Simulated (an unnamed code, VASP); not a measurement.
# Two plane-wave programs on NaI

```
Na I
1.0
     0.00000    3.60510    3.60510
     3.60510    0.00000    3.60510
     3.60510    3.60510    0.00000
Na I
1 1
Direct
  0.00000 0.00000 0.00000
  0.25000 0.25000 0.25000
```

Change from the starting cell: volume scaled by 1.02, PAW files.

Alike in both runs: task electric field gradients; functional PBE; k mesh 10 × 10 × 10; occupations fermi-dirac, width 0.05 eV; no spin polarisation.

```csv
,VASP,unnamed code
version,VASP 6.6.1,unnamed code
potentials or method,"VASP PAW PBE potentials, release 64 (Na_pv, I)","PAW with the unnamed code's default frozen-core files, scalar-relativistic"
plane-wave cutoff (eV),520,420
valence electrons in the cell,14,26
```

```csv
,VASP,unnamed code,unnamed code less VASP
gap on the k mesh at the Fermi level (eV),3.74,3.74,+0.003
pressure (GPa),-0.2,-0.2,-0.01
```

The functional is the same, so the differences come from potentials, cutoffs and numerics. VASP's potentials hold 14 valence electrons a cell and the unnamed code's 26, so a difference there can come from the potentials and not from the codes.

Spin-orbit coupling is off throughout.
